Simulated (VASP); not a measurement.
# HgTe (F-43m) in VASP: single point with HSE06

Aim: the single point of HgTe with HSE06.

All numbers are computed with VASP 6.6.1; they aren't measurements. Logs are shortened: lines on timing, memory, paths and dates and some standing lists are left out, and cuts for length are marked.

### 1 The cell of the first run

It takes space group F-43m (No. 216, cubic). Conventional cell: a = 6.587 Å, b = 6.587 Å, c = 6.587 Å, α = 90.00°, β = 90.00°, γ = 90.00°. Hg (site symmetry -43m) has 4 Te at 2.85 Å within 3.8 Å. Te (site symmetry -43m) has 4 Hg at 2.85 Å within 3.8 Å.

### 2 Single point, HSE06

POSCAR reads:

```
HgTe
1.0
    0.0000000000      3.2933297242      3.2933297242
    3.2933297242      0.0000000000      3.2933297242
    3.2933297242      3.2933297242      0.0000000000
Hg Te
1 1
Direct
    0.0000000000      0.0000000000      0.0000000000
    0.2500000000      0.2500000000      0.2500000000
```

INCAR.step1 reads:

```
SYSTEM = HgTe
  PREC = Accurate
  ENCUT = 520
  EDIFF = 1E-5
  ISMEAR = -1
  SIGMA = 0.02
  LREAL = .FALSE.
  LASPH = .TRUE.
  NELM = 100
  ALGO = Normal
  ISIF = 2
  LWAVE = .TRUE.
  GGA = PE
  NBANDS = 16
```

INCAR.step2 reads:

```
SYSTEM = HgTe
  PREC = Accurate
  ENCUT = 520
  EDIFF = 1E-6
  ISMEAR = -1
  SIGMA = 0.02
  LREAL = .FALSE.
  LASPH = .TRUE.
  NELM = 100
  ALGO = Normal
  ISIF = 2
  LWAVE = .FALSE.
  LCHARG = .TRUE.
  GGA = PE
  LHFCALC = .TRUE.
  HFSCREEN = 0.2079
  PRECFOCK = Normal
  LELF = .TRUE.
  LVHAR = .TRUE.
  ISTART = 1
  NBANDS = 16
```

KPOINTS reads:

```
Automatic mesh
0
G
  4 4 4
  0 0 0
```

Potentials or basis: VASP PAW PBE potentials, release 64 (Hg, Te).

The run is started by

```console
cat potpaw_PBE.64/Hg/POTCAR potpaw_PBE.64/Te/POTCAR > POTCAR
cp INCAR.step1 INCAR
mpirun -np 1 vasp_std > vasp.out
cp INCAR.step2 INCAR
mpirun -np 1 vasp_std > vasp.out
```

OUTCAR:

```text
SYSTEM = HgTe
   PREC = Accurate
   ENCUT = 520
   EDIFF = 1E-6
   ISMEAR = -1
   LREAL = .FALSE.
   LASPH = .TRUE.
   NELM = 100
   ISIF = 2
   GGA = PE
   LHFCALC = .TRUE.
   HFSCREEN = 0.2079
   PRECFOCK = Normal
   ISTART = 1

 ion  position               nearest neighbor table
   1  0.000  0.000  0.000-   2 2.85   2 2.85   2 2.85   2 2.85
   2  0.250  0.250  0.250-   1 2.85   1 2.85   1 2.85   1 2.85

  LATTYP: Found a face centered cubic cell.
 ALAT       =     6.5866594484

  Lattice vectors:

 A1 = (   0.0000000000,   3.2933297242,   3.2933297242)
 A2 = (   3.2933297242,   0.0000000000,   3.2933297242)
 A3 = (   3.2933297242,   3.2933297242,   0.0000000000)

Analysis of symmetry for initial positions (statically):
=====================================================================
 Subroutine PRICEL returns:
 Original cell was already a primitive cell.

 Routine SETGRP: Setting up the symmetry group for a
 face centered cubic supercell.

 Subroutine GETGRP returns: Found 24 space group operations
 (whereof 24 operations were pure point group operations)
 out of a pool of 48 trial point group operations.

The static configuration has the point symmetry T_d .

Analysis of symmetry for dynamics (positions and initial velocities):
=====================================================================
 Subroutine PRICEL returns:
 Original cell was already a primitive cell.

 Routine SETGRP: Setting up the symmetry group for a
 face centered cubic supercell.

 Subroutine GETGRP returns: Found 24 space group operations
 (whereof 24 operations were pure point group operations)
 out of a pool of 48 trial point group operations.

The dynamic configuration has the point symmetry T_d .

 Subroutine INISYM returns: Found 24 space group operations
 (whereof 24 operations are pure point group operations),
 and found     1 'primitive' translations

----------------------------------------------------------------------------------------

                                     Primitive cell

  volume of cell :      71.4390

  direct lattice vectors                    reciprocal lattice vectors
     0.000000000  3.293329724  3.293329724    -0.151822029  0.151822029  0.151822029
     3.293329724  0.000000000  3.293329724     0.151822029 -0.151822029  0.151822029
     3.293329724  3.293329724  0.000000000     0.151822029  0.151822029 -0.151822029

  length of vectors
     4.657471561  4.657471561  4.657471561     0.262963467  0.262963467  0.262963467

  position of ions in fractional coordinates (direct lattice)
     0.000000000  0.000000000  0.000000000
     0.250000000  0.250000000  0.250000000

  ion indices of the primitive-cell ions
   primitive index   ion index
                 1           1
                 2           2

----------------------------------------------------------------------------------------

 KPOINTS: Automatic mesh

Automatic generation of k-mesh.
 Grid dimensions read from file:
 generate k-points for:    4    4    4

 Generating k-lattice:

  Cartesian coordinates                     Fractional coordinates (reciprocal lattice)
    -0.037955507  0.037955507  0.037955507     0.250000000  0.000000000  0.000000000
     0.037955507 -0.037955507  0.037955507     0.000000000  0.250000000  0.000000000
     0.037955507  0.037955507 -0.037955507     0.000000000  0.000000000  0.250000000

  Length of vectors
     0.065740867  0.065740867  0.065740867

  Shift w.r.t. Gamma in fractional coordinates (k-lattice)
     0.000000000  0.000000000  0.000000000

 Subroutine IBZKPT returns following result:
 ===========================================

 Found      8 irreducible k-points:

 Following reciprocal coordinates:
            Coordinates               Weight
  0.000000  0.000000  0.000000      1.000000
  0.250000  0.000000  0.000000      8.000000
  0.500000  0.000000  0.000000      4.000000
  0.250000  0.250000  0.000000      6.000000
  0.500000  0.250000  0.000000     24.000000
 -0.250000  0.250000  0.000000     12.000000
  0.500000  0.500000  0.000000      3.000000
 -0.250000  0.500000  0.250000      6.000000
   k-points           NKPTS =      8   k-points in BZ     NKDIM =     64   number of bands    NBANDS=     16
   number of dos      NEDOS =    301   number of ions     NIONS =      2
   total plane-waves  NPLWV =  46656
   dimension x,y,z NGX =    36 NGY =   36 NGZ =   36
   dimension x,y,z NGXF=    72 NGYF=   72 NGZF=   72
   ions per type =               1   1
   NGX,Y,Z   is equivalent  to a cutoff of  12.85, 12.85, 12.85 a.u.
   NGXF,Y,Z  is equivalent  to a cutoff of  25.70, 25.70, 25.70 a.u.
 SYSTEM =  HgTe
   PREC   = accura    normal or accurate (medium, high low for compatibility)
   ISTART =      1    job   : 0-new  1-cont  2-samecut
   ICHARG =      0    charge: 1-file 2-atom 10-const
   ISPIN  =      1    spin polarized calculation?
   LNONCOLLINEAR =      F non collinear calculations
   LSORBIT =      F    spin-orbit coupling
   LASPH  =      T    aspherical Exc in radial PAW
   ENCUT  =  520.0 eV  38.22 Ry    6.18 a.u.   8.66  8.66  8.66*2*pi/ulx,y,z
   NELM   =    100;   NELMIN=  2; NELMDL=  0     # of ELM steps
   EDIFF  = 0.1E-05   stopping-criterion for ELM
   LREAL  =      F    real-space projection
   EDIFFG = 0.1E-04   stopping-criterion for IOM
   NSW    =      0    number of steps for IOM
   IBRION =     -1    ionic relax: 0-MD 1-quasi-New 2-CG
   NFREE  =      0    steps in history (QN), initial steepest desc. (CG)
   ISIF   =      2    stress and relaxation
   ISYM   =      3    0-nonsym 1-usesym 2-fastsym
   POTIM  = 0.5000    time-step for ionic-motion
   TEBEG  =    0.0;   TEEND  =   0.0 temperature during run
   PSTRESS=    0.0 pullay stress
   NELECT =      18.0000    total number of electrons
   NUPDOWN=      -1.0000    fix difference up-down
   EMIN   =  10.00;   EMAX   =-10.00  energy-range for DOS
   EFERMI =   0.00;   METHOD = LEGACY
   ISMEAR =    -1;   SIGMA  =   0.02  broadening in eV -4-tet -1-fermi 0-gaus
   EFERMI_NEDOS =   21; number of points for ismear=-14 and -15
   IALGO  =     38    algorithm
   IMIX   =      1    mixing-type and parameters
     AMIX     =   0.40;   BMIX     =  1.00
     AMIX_MAG =   1.60;   BMIX_MAG =  1.00
  volume/ion in A,a.u.               =      35.72       241.05
  Fermi-wavevector in a.u.,A,eV,Ry     =   1.034000  1.953976 14.546745  1.069156
  Thomas-Fermi vector in A             =   2.168274
   LORBIT       =      0    0 simple, 1 ext, 2 COOP (PROOUT), +10 PAW based schemes
   GGA     = PE    functional components
   LHFCALC =     T    Hartree Fock is set to
   PRECFOCK=normal    Normal, Fast or Accurate (Low or Medium for compatibility)
   ENCUT4O =  -1.0   cutoff for four orbital integrals eV
   NKREDX  =     1    reduce k-point grid by
   NKREDY  =     1    reduce k-point grid by
   NKREDZ  =     1    reduce k-point grid by
   AEXX    =    0.2500 exact exchange contribution
   HFSCREEN=    0.2079 screening length (either q_TF or 0.3 A-1)
   HFSCREENC=   0.2079 screening length for correlation (either q_TF or 0.3 A-1)
   ENCUTFOCK=  -1.0 apply spherical cutoff to Coloumb kernel
   IVDW    =     0    specifies the selected vdW correction
   LEPSILON=     F    determine dielectric tensor
   LRPA    =     F    only Hartree local field effects (RPA)
 non-spin polarized calculation
  energy-cutoff  :      520.00
  volume of cell :       71.44
 maximum number of plane-waves:      1928
 NGX is ok and might be reduce to    36

 number of electron      18.0000001 magnetization

 Free energy of the ion-electron system (eV)
  ---------------------------------------------------
  ext. energy  EPLUGINS =         0.00000000
  ---------------------------------------------------
  free energy    TOTEN  =        -4.66854232 eV

  energy without entropy =       -4.66734885  energy(sigma->0) =       -4.66794558

 E-fermi :   2.0906     XC(G=0):  -7.0855

 val. band max:        2.0767183317   @ k =   0.0000   0.0000   0.0000
 cond. band min:       3.4260157732   @ k =   0.5000   0.0000   0.0000
 fundamental gap:      1.3492974415
 Fermi energy:         2.0905794322

 k-point     1 :       0.0000    0.0000    0.0000
  band No.  band energies     occupation
      1     -10.5340      2.00000
      2      -6.0765      2.00000
      3      -6.0765      2.00000
      4      -6.0765      2.00000
      5      -5.6097      2.00000
      6      -5.6097      2.00000
[... 8 lines left out ...]
     15      12.4709      0.00000
     16      12.4709      0.00000

 k-point     2 :       0.2500    0.0000    0.0000
  band No.  band energies     occupation
      1     -10.2691      2.00000
      2      -6.0146      2.00000
      3      -6.0146      2.00000
      4      -5.8809      2.00000
      5      -5.6104      2.00000
      6      -5.6104      2.00000
[... 8 lines left out ...]
     15      11.4406      0.00000
     16      11.4406      0.00000

 k-point     3 :       0.5000    0.0000    0.0000
  band No.  band energies     occupation
      1      -9.9840      2.00000
      2      -5.9655      2.00000
      3      -5.9655      2.00000
      4      -5.5930      2.00000
      5      -5.5930      2.00000
      6      -5.2850      2.00000
[... 8 lines left out ...]
     15      13.0569      0.00000
     16      13.0569      0.00000

 k-point     4 :       0.2500    0.2500    0.0000
  band No.  band energies     occupation
      1     -10.1793      2.00000
      2      -5.9446      2.00000
      3      -5.9408      2.00000
      4      -5.9408      2.00000
      5      -5.6231      2.00000
      6      -5.5836      2.00000
[... 8 lines left out ...]
     15      12.8178      0.00000
     16      13.0317      0.00000

 k-point     5 :       0.5000    0.2500    0.0000
  band No.  band energies     occupation
      1      -9.8931      2.00000
      2      -5.9156      2.00000
      3      -5.8719      2.00000
      4      -5.6978      2.00000
      5      -5.5820      2.00000
      6      -5.2669      2.00000
[... 8 lines left out ...]
     15      13.2913      0.00000
     16      13.6250      0.00000

 k-point     6 :      -0.2500    0.2500    0.0000
  band No.  band energies     occupation
      1      -9.9892      2.00000
      2      -5.9373      2.00000
      3      -5.9329      2.00000
      4      -5.6444      2.00000
      5      -5.6240      2.00000
      6      -5.4560      2.00000
[... 8 lines left out ...]
     15      12.3329      0.00000
     16      13.5567      0.00000

 k-point     7 :       0.5000    0.5000    0.0000
  band No.  band energies     occupation
      1      -9.7957      2.00000
      2      -5.8505      2.00000
      3      -5.7808      2.00000
      4      -5.7808      2.00000
      5      -5.5573      2.00000
      6      -5.1424      2.00000
[... 8 lines left out ...]
     15      13.3376      0.00000
     16      14.3831      0.00000

 k-point     8 :      -0.2500    0.5000    0.2500
  band No.  band energies     occupation
      1      -9.7975      2.00000
      2      -5.8622      2.00000
      3      -5.8450      2.00000
      4      -5.6568      2.00000
      5      -5.6255      2.00000
      6      -5.0092      2.00000
[... 8 lines left out ...]
     15      13.9823      0.00000
     16      14.0613      0.00000

------------------------ aborting loop because EDIFF is reached ----------------------------------------

  FORCE on cell =-STRESS in cart. coord.  units (eV):
  Direction    XX          YY          ZZ          XY          YZ          ZX
  --------------------------------------------------------------------------------------
  -------------------------------------------------------------------------------------
  Total       -0.0340749     -0.0340749     -0.0340749      0.0000000      0.0000000      0.0000000
  in kB       -0.7642040     -0.7642040     -0.7642040      0.0000000      0.0000000      0.0000000
  external PRESSURE =      -0.7642040 kB  Pullay stress =       0.0000000 kB

 VOLUME and BASIS-vectors are now :
 -----------------------------------------------------------------------------
  energy-cutoff  :      520.00
  volume of cell :       71.44
      direct lattice vectors                 reciprocal lattice vectors
     0.000000000  3.293329724  3.293329724    -0.151822029  0.151822029  0.151822029
     3.293329724  0.000000000  3.293329724     0.151822029 -0.151822029  0.151822029
     3.293329724  3.293329724  0.000000000     0.151822029  0.151822029 -0.151822029

 POSITION                                       TOTAL-FORCE (eV/Angst)
 -----------------------------------------------------------------------------------
      0.00000      0.00000      0.00000        -0.000000     -0.000000     -0.000000
      1.64666      1.64666      1.64666         0.000000      0.000000      0.000000
 -----------------------------------------------------------------------------------
    total drift:                               -0.000035     -0.000026     -0.000027

  FREE ENERGIE OF THE ION-ELECTRON SYSTEM (eV)
  ---------------------------------------------------
  free  energy   TOTEN  =        -4.6685423159 eV

  energy  without entropy=       -4.6673488455  energy(sigma->0) =       -4.66794558
```

It took 15 min on 1 thread of Oxide Virtual Turin-like, shared host; peak memory 0.28 GiB.

What came out:

* Free energy: -4.6685 eV
* Pressure: -0.1 GPa
* Band gap on the k mesh: zero (filled and empty bands touch)

Caveat: the k points lie up to 0.41 Å⁻¹ apart; the PAW data sets were made with another functional, which shifts forces and pressure a little; spin-orbit coupling is left out, which moves the levels of the heavy elements.

The gap in the log of VASP goes by the Fermi energy; the results here count the filled bands.